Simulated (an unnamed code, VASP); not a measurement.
**ZnCd3SO in VASP and in the unnamed code**

```
CELL_PARAMETERS angstrom
5.14352 0.00000 0.00000
-2.57176 4.45442 0.00000
0.00000 0.00000 8.67234
ATOMIC_POSITIONS crystal
Zn 0.00000 0.00000 0.85353
Cd 0.00000 0.00000 0.15054
Cd 0.33333 0.66667 0.19878
Cd 0.66667 0.33333 0.19878
S 0.00000 0.00000 0.59704
O 0.00000 0.00000 0.41075
```

Alike in both runs: functional PBE; k mesh 6 × 6 × 2; occupations gaussian, width 0.1 eV; no spin polarisation.

The unnamed code relaxed the structure, and its values are those at the end. VASP's run is a single point on that final structure, the one shown.

|  | VASP | unnamed code |
| --- | --- | --- |
| version | VASP 6.6.1 | unnamed code |
| potentials or method | VASP PAW PBE potentials, release 64 (Zn, Cd, S, O) | scalar-relativistic, plane waves, PAW |
| plane-wave cutoff (eV) | 520 | 420 |
| valence electrons in the cell | 60 | 84 |

The unnamed code gave:

* gap on the k mesh at the Fermi level (eV): none
* pressure (GPa): 0.1
* rms of the force components (eV/Å): 0.009

Problem. Estimate VASP's values.

Solution. gap on the k mesh at the Fermi level (eV): none; pressure (GPa): 0.1; rms of the force components (eV/Å): 0.032.

A gap of «none» marks a metal or a gap that the smearing closes. VASP's potentials hold 60 valence electrons a cell and the unnamed code's 84, so a difference there can come from the potentials and not from the codes.

The k mesh is coarse, so the values compare programs but aren't converged.

Time and hardware:

- unnamed code: 106 s of wall time on 1 thread of an Intel Xeon 6975P-C (Granite Rapids), started by `dft run input.yaml --threads 1 --pin off --max-ram 2560MiB --backend cpu --events-out ev --progress --plain --runs-dir out`.

Each time is that of a single run on a shared host, so it is rough. The unnamed code's time covers its whole relaxation, of 17 steps. The unnamed code was a development build.
